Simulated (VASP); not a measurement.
A run of VASP 6.6.1:

File INCAR:

```
  PREC = Accurate
  ENCUT = 520
  EDIFF = 1E-6
  ISMEAR = 0
  SIGMA = 0.02
  LREAL = F
  LASPH = T
  NELM = 100
  ALGO = Normal
  ISIF = 2
  LWAVE = F
  LCHARG = F
  GGA = PE
  NBANDS = 46
```

File KPOINTS:

```
regular mesh
0
Gamma
  6 6 6
```

Contents of POSCAR:

```
Cd4SeS3
1.0
   -2.9037977251      2.9037977251      5.8035294071
    2.9037977251     -2.9037977251      5.8035294071
    2.9037977251      2.9037977251     -5.8035294071
Cd Se S
4 1 3
Direct
    0.8855726201      0.3706887032      0.0000000000
    0.3706887032      0.8855726201      0.0000000000
    0.1144273799      0.1144273799      0.4851160831
    0.6293112968      0.6293112968      0.5148839169
    0.5000000000      0.5000000000      0.0000000000
    0.7500000000      0.2500000000      0.5000000000
    0.2500000000      0.7500000000      0.5000000000
    0.0000000000      0.0000000000      0.0000000000
```

Potentials or basis: VASP PAW PBE potentials, release 64 (Cd, Se, S).

Launch:

```sh
$ cat potpaw_PBE.64/Cd/POTCAR potpaw_PBE.64/Se/POTCAR potpaw_PBE.64/S/POTCAR > POTCAR
$ mpirun -np 1 vasp_std > vasp.out
```

Hardware: 1 thread of Intel(R) Xeon(R) Platinum 8488C (Sapphire Rapids), with other jobs on the host.

How long does it take, and how much memory?

Wall time 6.1 min on 1 thread of Intel(R) Xeon(R) Platinum 8488C (Sapphire Rapids), with other jobs on the host, peak memory 0.53 GiB. Counts: scf iterations 14, k points 30.
